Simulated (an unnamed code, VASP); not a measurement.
**CsCl in VASP and in the unnamed code**

The input POSCAR:

```
CsCl
1.0
    3.9580800000      0.0000000000      0.0000000000
    0.0000000000      3.9580800000      0.0000000000
    0.0000000000      0.0000000000      3.9580800000
Cs Cl
1 1
Direct
    0.0000000000      0.0000000000      0.0000000000
    0.5000000000      0.5000000000      0.5000000000
```

Contents of INCAR.step1:

```
SYSTEM = CsCl
  ALGO = Normal
  EDIFF = 1E-5
  ENCUT = 550
  GGA = PE
  GGA_COMPAT = .False.
  ISMEAR = 0
  LASPH = .True.
  LCHARG = .False.
  LREAL = .False.
  LWAVE = .True.
  NBANDS = 15
  NELM = 120
  PREC = Accurate
  SIGMA = 0.05
```

File INCAR.step2:

```
SYSTEM = CsCl
  ALGO = Normal
  EDIFF = 1E-6
  ENCUT = 550
  GGA_COMPAT = .False.
  ISIF = 2
  ISMEAR = 0
  ISTART = 1
  LASPH = .True.
  LCHARG = .False.
  LMIXTAU = .True.
  LREAL = .False.
  LWAVE = .False.
  METAGGA = R2SCAN
  NBANDS = 15
  NELM = 120
  PREC = Accurate
  SIGMA = 0.05
```

KPOINTS

```
k-points
0
Gamma
  6 6 6
  0 0 0
```

Input for the unnamed code:

```yaml
crystal:
  lattice:
    - [3.95808, 0.0, 0.0]
    - [0.0, 3.95808, 0.0]
    - [0.0, 0.0, 3.95808]
  atoms:
    - { symbol: Cs, position: [0.0, 0.0, 0.0] }
    - { symbol: Cl, position: [0.5, 0.5, 0.5] }
basis:
  ecutwfc: 500
kpoints:
  mp_grid: { grid: [6, 6, 6] }
hamiltonian:
  xc: r2scan
scf:
  occupations: { method: gaussian, width: 0.05 }
output:
  forces: true
  stress: true
  eigenvalues: true
```

Change from the starting cell: strain -0.040 along x and y, -0.040 along z, atoms carried along.

Alike in both runs: task single point; functional r2SCAN; k mesh 6 × 6 × 6; occupations gaussian, width 0.05 eV; no spin polarisation.

```csv
,VASP,unnamed code
version,VASP 6.6.1,unnamed code
potentials or method,"VASP PAW PBE potentials, release 64 (Cs_sv, Cl)","scalar-relativistic, plane waves, PAW"
plane-wave cutoff (eV),550,500
valence electrons in the cell,16,16
```

|  | VASP | unnamed code | unnamed code less VASP |
| --- | --- | --- | --- |
| gap on the k mesh at the Fermi level (eV) | 5.74 | 5.74 | +0.007 |
| least direct gap on the mesh (eV) | 5.74 | 5.74 | +0.007 |
| pressure (GPa) | 3.6 | 3.5 | -0.09 |

VASP's potentials were made for PBE, not for r2SCAN. With one functional, cell and mesh, what is left measures potentials, basis and numerics.

Spin-orbit coupling is off throughout.

Run times:

- unnamed code: 3.5 s of wall time on 1 thread of an Arm Neoverse V1, started by `dft run input.yaml --threads 1 --pin off --max-ram 2560MiB --backend cpu --events-out ev --progress --plain --runs-dir out`.

Each time is that of a single run on a host shared with other jobs, which can slow it. A time includes anything else that the run computed. The unnamed code was a development build.
